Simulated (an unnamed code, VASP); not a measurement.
# CsCl: VASP beside the unnamed code

Contents of INCAR:

```
SYSTEM = CsCl
ALGO = Normal
EDIFF = 1E-8
ENCUT = 400
GGA = PE
GGA_COMPAT = .FALSE.
ISIF = 2
ISMEAR = -1
LASPH = .TRUE.
LCHARG = .FALSE.
LEFG = .TRUE.
LORBIT = 11
LORBMOM = .TRUE.
LREAL = .FALSE.
LSORBIT = .TRUE.
LWAVE = .FALSE.
MAGMOM = 0 0 0 0 0 0
NBANDS = 28
NELM = 200
PREC = Accurate
SIGMA = 0.03
```

KPOINTS

```
k-points
0
G
  6 6 6
  0 0 0
```

Contents of POSCAR:

```
CsCl
1.0
    4.1230000000      0.0000000000      0.0000000000
    0.0000000000      4.1230000000      0.0000000000
    0.0000000000      0.0000000000      4.1230000000
Cs Cl
1 1
Direct
    0.0000000000      0.0000000000      0.0000000000
    0.5000000000      0.5000000000      0.5000000000
```

Input for the unnamed code:

```yaml
crystal:
  lattice:
    - [4.123, 0.0, 0.0]
    - [0.0, 4.123, 0.0]
    - [0.0, 0.0, 4.123]
  atoms:
    - { symbol: Cs, position: [0.0, 0.0, 0.0] }
    - { symbol: Cl, position: [0.5, 0.5, 0.5] }
kpoints:
  mp_grid: { grid: [6, 6, 6] }
  band_path:
    path:
      - [0.0, 0.0, 0.0]
      - [0.0, 0.5, 0.0]
      - [0.5, 0.5, 0.0]
      - [0.0, 0.0, 0.0]
      - [0.5, 0.5, 0.5]
      - [0.0, 0.5, 0.0]
      - [0.5, 0.5, 0.5]
      - [0.5, 0.5, 0.0]
    npoints: 5
scf:
  occupations: { method: fermi_dirac, width: 0.03 }
hamiltonian:
  xc: pbe
  pseudopotentials: { kind: paw_fr }
output:
  forces: true
  stress: true
  eigenvalues: true
  efg: { contact_densities: true }
  write_density: true
  write_potential: true
  elf: true
  volumetric_format: npy
magnetization:
  noncollinear: true
  spin_orbit: true
```

Alike in both runs: task electric field gradients; functional PBE; k mesh 6 × 6 × 6; occupations fermi-dirac, width 0.03 eV; non-collinear spin, spin-orbit coupling.

|  | VASP | unnamed code |
| --- | --- | --- |
| version | VASP 6.6.1 | unnamed code |
| potentials or method | VASP PAW PBE potentials, release 64 (Cs_sv, Cl) | PAW with the unnamed code's default frozen-core files, fully relativistic files with spin-orbit coupling |
| plane-wave cutoff (eV) | 400 | 420 |
| valence electrons in the cell | 16 | 16 |

```csv
,VASP,unnamed code,unnamed code less VASP
pressure (GPa),1.0,1.0,-0.02
net moment per atom (μB),0.00,0.00,0.000
```

Time and hardware:

- unnamed code: 23 s of wall time on 1 thread of an Arm Neoverse V1, started by `dft run input.yaml --threads 1 --pin off --max-ram 2048MiB --backend cpu --events-out ev --progress --plain --runs-dir out`.

Each run was timed once on a host shared with other jobs, which can slow it. A time includes anything else that the run computed. The unnamed code was a development build. These times show the scale of the cost.
